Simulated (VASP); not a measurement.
# RbCl (Fm-3m) in VASP: single point with r2SCAN

Aim: the single point of RbCl with r2SCAN.

Everything below comes from runs of VASP 6.6.1. Logs are shortened: lines on timing, memory, paths and dates and some standing lists are left out, and cuts for length are marked.

### 1 The cell of the first run

It takes space group Fm-3m (No. 225, cubic). The conventional cell has a = 6.611 Å, b = 6.611 Å, c = 6.611 Å, α = 90.00°, β = 90.00°, γ = 90.00°. Rb (site symmetry m-3m) has 6 Cl at 3.31 Å within 4.3 Å. Cl (site symmetry m-3m) has 6 Rb at 3.31 Å within 4.3 Å.

### 2 Single point, r2SCAN

POSCAR reads:

```
RbCl
1.0
    0.0000000000      3.3057264139      3.3057264139
    3.3057264139      0.0000000000      3.3057264139
    3.3057264139      3.3057264139      0.0000000000
Rb Cl
1 1
Direct
    0.0000000000      0.0000000000      0.0000000000
    0.5000000000      0.5000000000      0.5000000000
```

INCAR.step1 reads:

```
SYSTEM = RbCl
PREC     = Accurate       ! precision mode
ENCUT    = 550            ! plane-wave cutoff, eV
ISMEAR   = 0              ! smearing method
SIGMA    = 0.01           ! smearing width, eV
LREAL    = .False.        ! projectors in reciprocal space
LASPH    = .True.         ! aspherical terms in the spheres
NELM     = 120            ! most SCF steps
NBANDS   = 15             ! bands
GGA      = PE             ! functional
ALGO     = Normal         ! electronic algorithm
EDIFF    = 1E-5           ! SCF threshold, eV
LWAVE    = .True.         ! write WAVECAR
LCHARG   = .False.        ! write CHGCAR
GGA_COMPAT= .False.
```

INCAR.step2 reads:

```
SYSTEM = RbCl
PREC     = Accurate       ! precision mode
ENCUT    = 550            ! plane-wave cutoff, eV
EDIFF    = 1E-6           ! SCF threshold, eV
ISMEAR   = 0              ! smearing method
SIGMA    = 0.01           ! smearing width, eV
LREAL    = .False.        ! projectors in reciprocal space
LASPH    = .True.         ! aspherical terms in the spheres
NELM     = 120            ! most SCF steps
ALGO     = Normal         ! electronic algorithm
ISIF     = 2              ! what is computed and relaxed
LWAVE    = .False.        ! write WAVECAR
LCHARG   = .True.         ! write CHGCAR
METAGGA  = R2SCAN         ! meta-GGA
LMIXTAU  = .True.       
LELF     = .True.         ! ELF
LVHAR    = .True.       
NBANDS   = 15             ! bands
ISTART   = 1            
GGA_COMPAT= .False.
```

KPOINTS reads:

```
regular mesh
0
Gamma
  6 6 6
  0 0 0
```

Potentials or basis: VASP PAW PBE potentials, release 64 (Rb_sv, Cl).

On the command line:

```console
$ cat potpaw_PBE.64/Rb_sv/POTCAR potpaw_PBE.64/Cl/POTCAR > POTCAR
$ cp INCAR.step1 INCAR
$ mpirun -np 1 vasp_std > vasp.out
$ cp INCAR.step2 INCAR
$ mpirun -np 1 vasp_std > vasp.out
```

OUTCAR:

```text
SYSTEM = RbCl
   PREC = Accurate
   ENCUT = 550
   EDIFF = 1E-6
   ISMEAR = 0
   LREAL = .False.
   LASPH = .True.
   NELM = 120
   ISIF = 2
   METAGGA = R2SCAN
   ISTART = 1

 ion  position               nearest neighbor table
   1  0.000  0.000  0.000-   2 3.31   2 3.31   2 3.31   2 3.31   2 3.31   2 3.31
   2  0.500  0.500  0.500-   1 3.31   1 3.31   1 3.31   1 3.31   1 3.31   1 3.31

  LATTYP: Found a face centered cubic cell.
 ALAT       =     6.6114528278

  Lattice vectors:

 A1 = (   0.0000000000,   3.3057264139,   3.3057264139)
 A2 = (   3.3057264139,   0.0000000000,   3.3057264139)
 A3 = (   3.3057264139,   3.3057264139,   0.0000000000)

Analysis of symmetry for initial positions (statically):
=====================================================================
 Subroutine PRICEL returns:
 Original cell was already a primitive cell.

 Routine SETGRP: Setting up the symmetry group for a
 face centered cubic supercell.

 Subroutine GETGRP returns: Found 48 space group operations
 (whereof 48 operations were pure point group operations)
 out of a pool of 48 trial point group operations.

The static configuration has the point symmetry O_h .

Analysis of symmetry for dynamics (positions and initial velocities):
=====================================================================
 Subroutine PRICEL returns:
 Original cell was already a primitive cell.

 Routine SETGRP: Setting up the symmetry group for a
 face centered cubic supercell.

 Subroutine GETGRP returns: Found 48 space group operations
 (whereof 48 operations were pure point group operations)
 out of a pool of 48 trial point group operations.

The dynamic configuration has the point symmetry O_h .

 Subroutine INISYM returns: Found 48 space group operations
 (whereof 48 operations are pure point group operations),
 and found     1 'primitive' translations

----------------------------------------------------------------------------------------

                                     Primitive cell

  volume of cell :      72.2488

  direct lattice vectors                    reciprocal lattice vectors
     0.000000000  3.305726414  3.305726414    -0.151252686  0.151252686  0.151252686
     3.305726414  0.000000000  3.305726414     0.151252686 -0.151252686  0.151252686
     3.305726414  3.305726414  0.000000000     0.151252686  0.151252686 -0.151252686

  length of vectors
     4.675003128  4.675003128  4.675003128     0.261977337  0.261977337  0.261977337

  position of ions in fractional coordinates (direct lattice)
     0.000000000  0.000000000  0.000000000
     0.500000000  0.500000000  0.500000000

  ion indices of the primitive-cell ions
   primitive index   ion index
                 1           1
                 2           2

----------------------------------------------------------------------------------------

 KPOINTS: regular mesh

Automatic generation of k-mesh.
 Grid dimensions read from file:
 generate k-points for:    6    6    6

 Generating k-lattice:

  Cartesian coordinates                     Fractional coordinates (reciprocal lattice)
    -0.025208781  0.025208781  0.025208781     0.166666667  0.000000000  0.000000000
     0.025208781 -0.025208781  0.025208781     0.000000000  0.166666667  0.000000000
     0.025208781  0.025208781 -0.025208781     0.000000000  0.000000000  0.166666667

  Length of vectors
     0.043662890  0.043662890  0.043662890

  Shift w.r.t. Gamma in fractional coordinates (k-lattice)
     0.000000000  0.000000000  0.000000000

 Subroutine IBZKPT returns following result:
 ===========================================

 Found     16 irreducible k-points:

 Following reciprocal coordinates:
            Coordinates               Weight
  0.000000  0.000000  0.000000      1.000000
  0.166667  0.000000  0.000000      8.000000
  0.333333  0.000000  0.000000      8.000000
  0.500000  0.000000  0.000000      4.000000
  0.166667  0.166667  0.000000      6.000000
  0.333333  0.166667  0.000000     24.000000
[... 8 lines left out ...]
 -0.333333  0.333333  0.166667     24.000000
 -0.333333  0.500000  0.166667     12.000000
   k-points           NKPTS =     16   k-points in BZ     NKDIM =     16   number of bands    NBANDS=     15
   number of dos      NEDOS =    301   number of ions     NIONS =      2
   total plane-waves  NPLWV =  46656
   dimension x,y,z NGX =    36 NGY =   36 NGZ =   36
   dimension x,y,z NGXF=    72 NGYF=   72 NGZF=   72
   ions per type =               1   1
   NGX,Y,Z   is equivalent  to a cutoff of  12.80, 12.80, 12.80 a.u.
   NGXF,Y,Z  is equivalent  to a cutoff of  25.60, 25.60, 25.60 a.u.
 SYSTEM =  RbCl
   PREC   = accura    normal or accurate (medium, high low for compatibility)
   ISTART =      1    job   : 0-new  1-cont  2-samecut
   ICHARG =      0    charge: 1-file 2-atom 10-const
   ISPIN  =      1    spin polarized calculation?
   LNONCOLLINEAR =      F non collinear calculations
   LSORBIT =      F    spin-orbit coupling
   LASPH  =      T    aspherical Exc in radial PAW
   ENCUT  =  550.0 eV  40.42 Ry    6.36 a.u.   8.94  8.94  8.94*2*pi/ulx,y,z
   NELM   =    120;   NELMIN=  2; NELMDL=  0     # of ELM steps
   EDIFF  = 0.1E-05   stopping-criterion for ELM
   LREAL  =      F    real-space projection
   EDIFFG = 0.1E-04   stopping-criterion for IOM
   NSW    =      0    number of steps for IOM
   IBRION =     -1    ionic relax: 0-MD 1-quasi-New 2-CG
   NFREE  =      0    steps in history (QN), initial steepest desc. (CG)
   ISIF   =      2    stress and relaxation
   ISYM   =      2    0-nonsym 1-usesym 2-fastsym
   POTIM  = 0.5000    time-step for ionic-motion
   TEBEG  =    0.0;   TEEND  =   0.0 temperature during run
   PSTRESS=    0.0 pullay stress
   NELECT =      16.0000    total number of electrons
   NUPDOWN=      -1.0000    fix difference up-down
   EMIN   =  10.00;   EMAX   =-10.00  energy-range for DOS
   EFERMI =   0.00;   METHOD = LEGACY
   ISMEAR =     0;   SIGMA  =   0.01  broadening in eV -4-tet -1-fermi 0-gaus
   EFERMI_NEDOS =   21; number of points for ismear=-14 and -15
   IALGO  =     38    algorithm
   IMIX   =      4    mixing-type and parameters
     AMIX     =   0.40;   BMIX     =  1.00
     AMIX_MAG =   1.60;   BMIX_MAG =  1.00
  volume/ion in A,a.u.               =      36.12       243.78
  Fermi-wavevector in a.u.,A,eV,Ry     =   0.990462  1.871702 13.347525  0.981015
  Thomas-Fermi vector in A             =   2.122134
   LORBIT       =      0    0 simple, 1 ext, 2 COOP (PROOUT), +10 PAW based schemes
   METAGGA = R2SCAN    functional components
   LHFCALC =     F    Hartree Fock is set to
   AEXX    =    0.0000 exact exchange contribution
   IVDW    =     0    specifies the selected vdW correction
   LEPSILON=     F    determine dielectric tensor
   LRPA    =     F    only Hartree local field effects (RPA)
 non-spin polarized calculation
 Gauss-broadening in eV      SIGMA  =   0.01
  energy-cutoff  :      550.00
  volume of cell :       72.25
 maximum number of plane-waves:      2138
   NGX = 17   NGY = 17   NGZ = 17

 number of electron      16.0000002 magnetization

 Free energy of the ion-electron system (eV)
  ---------------------------------------------------
  ext. energy  EPLUGINS =         0.00000000
  ---------------------------------------------------
  free energy    TOTEN  =       -24.38564090 eV

  energy without entropy =      -24.38564090  energy(sigma->0) =      -24.38564090

 E-fermi :  -2.3014     XC(G=0):  -7.7187

 val. band max:       -2.3471350586   @ k =   0.0000   0.0000   0.0000
 cond. band min:       3.2098275046   @ k =   0.0000   0.0000   0.0000
 fundamental gap:      5.5569625632
 Fermi energy:        -2.3014165797

 k-point     1 :       0.0000    0.0000    0.0000
  band No.  band energies     occupation
      1     -27.0181      2.00000
      2     -14.8812      2.00000
      3     -10.5210      2.00000
      4     -10.5210      2.00000
      5     -10.5210      2.00000
      6      -2.3471      2.00000
      7      -2.3471      2.00000
      8      -2.3471      2.00000
      9       3.2098      0.00000
     10       6.2592      0.00000
     11       6.2592      0.00000
     12       6.2592      0.00000
     13       7.4219      0.00000
     14       7.4219      0.00000
     15      10.0079      0.00000

 k-point     2 :       0.1667    0.0000    0.0000
  band No.  band energies     occupation
      1     -27.0143      2.00000
      2     -14.8951      2.00000
      3     -10.5237      2.00000
      4     -10.5237      2.00000
      5     -10.5148      2.00000
      6      -2.5881      2.00000
      7      -2.4315      2.00000
      8      -2.4315      2.00000
      9       3.8177      0.00000
     10       6.0240      0.00000
     11       6.6127      0.00000
     12       6.6127      0.00000
     13       7.8308      0.00000
     14       7.8308      0.00000
     15      11.1475      0.00000

 k-point     3 :       0.3333    0.0000    0.0000
  band No.  band energies     occupation
      1     -27.0066      2.00000
      2     -14.9227      2.00000
      3     -10.5289      2.00000
      4     -10.5289      2.00000
      5     -10.5027      2.00000
      6      -2.9953      2.00000
      7      -2.5918      2.00000
      8      -2.5918      2.00000
      9       5.1191      0.00000
     10       5.9609      0.00000
     11       7.5926      0.00000
     12       7.5926      0.00000
     13       8.8628      0.00000
     14       8.8628      0.00000
     15      11.2830      0.00000

 k-point     4 :       0.5000    0.0000    0.0000
  band No.  band energies     occupation
      1     -27.0028      2.00000
      2     -14.9364      2.00000
      3     -10.5314      2.00000
      4     -10.5314      2.00000
      5     -10.4968      2.00000
      6      -3.1734      2.00000
      7      -2.6682      2.00000
      8      -2.6682      2.00000
      9       5.8292      0.00000
     10       6.1385      0.00000
     11       8.5098      0.00000
     12       8.5098      0.00000
     13       9.6866      0.00000
     14       9.6866      0.00000
     15      10.5876      0.00000
[... 163 lines left out ...]
 k-point    14 :       0.5000    0.3333    0.1667
  band No.  band energies     occupation
      1     -27.0019      2.00000
      2     -14.8894      2.00000
      3     -10.6261      2.00000
      4     -10.6019      2.00000
      5     -10.5255      2.00000
      6      -2.8987      2.00000
      7      -2.6178      2.00000
      8      -2.5052      2.00000
      9       5.2928      0.00000
     10       5.7412      0.00000
     11       8.0009      0.00000
     12       8.5759      0.00000
     13       8.9190      0.00000
     14       9.2478      0.00000
     15      10.2028      0.00000

 k-point    15 :      -0.3333    0.3333    0.1667
  band No.  band energies     occupation
      1     -26.9995      2.00000
      2     -14.8833      2.00000
      3     -10.6519      2.00000
      4     -10.6455      2.00000
      5     -10.5115      2.00000
      6      -2.8676      2.00000
      7      -2.6099      2.00000
      8      -2.6077      2.00000
      9       5.8216      0.00000
     10       5.9020      0.00000
     11       7.9547      0.00000
     12       8.1102      0.00000
     13       9.3806      0.00000
     14      10.1129      0.00000
     15      10.4156      0.00000

 k-point    16 :      -0.3333    0.5000    0.1667
  band No.  band energies     occupation
      1     -26.9984      2.00000
      2     -14.8577      2.00000
      3     -10.7275      2.00000
      4     -10.6535      2.00000
      5     -10.5363      2.00000
      6      -2.6898      2.00000
      7      -2.6363      2.00000
      8      -2.5269      2.00000
      9       5.0275      0.00000
     10       6.6801      0.00000
     11       7.2517      0.00000
     12       8.3494      0.00000
     13       9.3560      0.00000
     14      10.1492      0.00000
     15      10.6085      0.00000

------------------------ aborting loop because EDIFF is reached ----------------------------------------

  FORCE on cell =-STRESS in cart. coord.  units (eV):
  Direction    XX          YY          ZZ          XY          YZ          ZX
  --------------------------------------------------------------------------------------
  -------------------------------------------------------------------------------------
  Total        0.0151224      0.0151224      0.0151224      0.0000000      0.0000000      0.0000000
  in kB        0.3353513      0.3353513      0.3353513      0.0000000      0.0000000      0.0000000
  external PRESSURE =       0.3353513 kB  Pullay stress =       0.0000000 kB

 VOLUME and BASIS-vectors are now :
 -----------------------------------------------------------------------------
  energy-cutoff  :      550.00
  volume of cell :       72.25
      direct lattice vectors                 reciprocal lattice vectors
     0.000000000  3.305726414  3.305726414    -0.151252686  0.151252686  0.151252686
     3.305726414  0.000000000  3.305726414     0.151252686 -0.151252686  0.151252686
     3.305726414  3.305726414  0.000000000     0.151252686  0.151252686 -0.151252686

 POSITION                                       TOTAL-FORCE (eV/Angst)
 -----------------------------------------------------------------------------------
      0.00000      0.00000      0.00000         0.000000      0.000000      0.000000
      3.30573      3.30573      3.30573        -0.000000     -0.000000     -0.000000
 -----------------------------------------------------------------------------------
    total drift:                                0.000000      0.000000      0.000000

  FREE ENERGIE OF THE ION-ELECTRON SYSTEM (eV)
  ---------------------------------------------------
  free  energy   TOTEN  =       -24.3856409004 eV

  energy  without entropy=      -24.3856409004  energy(sigma->0) =      -24.38564090
```

Run time: 64 s. Hardware: 1 thread of Intel Xeon Platinum 8259CL at 2.50GHz (Skylake/Cascade Lake), shared host; peak memory 0.21 GiB.

What came out:

* Free energy: -24.3856 eV
* Pressure: 0.0 GPa
* Band gap on the k mesh: 5.56 eV

Levels at points of the mesh, in eV from the valence-band top:
```tsv
k point	band 6	band 7	band 8	band 9	band 10	band 11
(0.00, 0.00, 0.00)	0.00	0.00	0.00	5.56	8.61	8.61
(0.50, 0.00, 0.00)	-0.83	-0.32	-0.32	8.18	8.49	10.86
(0.50, 0.50, 0.00)	-0.33	-0.10	-0.10	6.67	8.85	10.14
```

Caveat: the PAW data sets were made with another functional, which shifts forces and pressure a little.
